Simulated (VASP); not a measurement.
Crystal: LiSc (CsCl type).

```
Li Sc
1.0
     3.35121    0.00000    0.00000
     0.00000    3.35121    0.00000
     0.00000    0.00000    3.35121
Li Sc
1 1
Cartesian
  0.0000 0.0000 0.0000
  1.6756 1.6756 1.6756
```

- Program: VASP 6.6.1
- Task: relaxation of cell and atoms
- Functional: PBE
- Potentials or basis: VASP PAW PBE potentials, release 64 (Li_sv, Sc_sv)
- Cutoff: 600 eV
- k mesh: 11 × 11 × 11
- Occupations: fermi-dirac, width 0.05 eV
- Spin: no spin polarisation

At the start: pressure 5.3 GPa; volume 18.82 Å³/atom.

**Question.** How do energy, volume and symmetry change on relaxing?

**Answer.** Over 4 steps the energy falls by 35.9 meV/atom and the volume is 21.21 Å³/atom (+12.7 %); space group Pm-3m (No. 221, to 0.1 Å) before and after.

Step by step:
| step | energy change (eV) | largest force (eV/Å) | pressure (GPa) | volume (Å³) |
| --- | --- | --- | --- | --- |
| 1 | 0.0000 | 0.0000 | 5.27 | 37.64 |
| 2 | -0.0673 | 0.0000 | 1.04 | 41.11 |
| 3 | -0.0717 | 0.0000 | 0.25 | 42.10 |
| 4 | -0.0719 | 0.0000 | -0.01 | 42.43 |

Final structure:
```yaml
crystal:
  lattice:
    - [3.48775, 0.00000, 0.00000]
    - [0.00000, 3.48775, 0.00000]
    - [0.00000, 0.00000, 3.48775]
  atoms:
    - { symbol: Li, position: [0.00000, 0.00000, 0.00000] }
    - { symbol: Sc, position: [0.50000, 0.50000, 0.50000] }
```

Caveat: the cutoff is under 1.25 times the usual one of these potentials, so pressure, stress and relaxed cells hold a basis-set (Pulay) error.

Cost: the PBE cell relaxation behind this (2 atoms in its input) took 45 s of wall time on one MPI rank of Intel Xeon Platinum 8488C (Sapphire Rapids). The command was `mpirun -np 1 vasp_std > vasp.out`. The host was shared with other jobs.
